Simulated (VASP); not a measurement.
Input of a VASP 6.6.1 run:

POSCAR

```
CaS
1.0
    0.0000000000      2.8430000000      2.8430000000
    2.8430000000      0.0000000000      2.8430000000
    2.8430000000      2.8430000000      0.0000000000
Ca S
1 1
Direct
    0.0000000000      0.0000000000      0.0000000000
    0.5000000000      0.5000000000      0.5000000000
```

INCAR.step1

```
PREC = Accurate
ENCUT = 550
ISMEAR = 0
SIGMA = 0.05
LREAL = False
LASPH = True
NELM = 120
NBANDS = 15
GGA = PE
ALGO = Normal
EDIFF = 1E-5
LWAVE = True
LCHARG = False
GGA_COMPAT = False
```

The input INCAR.step2:

```
PREC = Accurate
ENCUT = 550
EDIFF = 1E-6
ISMEAR = 0
SIGMA = 0.05
LREAL = False
LASPH = True
NELM = 120
ALGO = Normal
ISIF = 2
LWAVE = False
LCHARG = True
METAGGA = R2SCAN
LMIXTAU = True
LELF = True
LVHAR = True
NBANDS = 15
ISTART = 1
GGA_COMPAT = False
```

KPOINTS

```
Automatic mesh
0
Gamma
  7 7 7
```

Potentials or basis: VASP PAW PBE potentials, release 64 (Ca_sv, S).

Run with:

```sh
$ cat potpaw_PBE.64/Ca_sv/POTCAR potpaw_PBE.64/S/POTCAR > POTCAR
$ cp INCAR.step1 INCAR
$ mpirun -np 1 vasp_std > vasp.out
$ cp INCAR.step2 INCAR
$ mpirun -np 1 vasp_std > vasp.out
```

(1) Estimate the band gap on the k mesh.

(2) Predict the pressure.

Answers

(1) 2.86 eV (least direct gap 3.67 eV).

(2) 0.6 GPa.

Caveat: the PAW data sets were made with another functional, which shifts forces and pressure a little; an odd mesh through Γ misses points on the zone boundary, where band edges can lie.

Run time: the r2SCAN single point behind this (2 atoms in its input) took 2 min (wall time) on one MPI rank of Intel Xeon 8259CL. The host was shared with other jobs, which can slow a run.
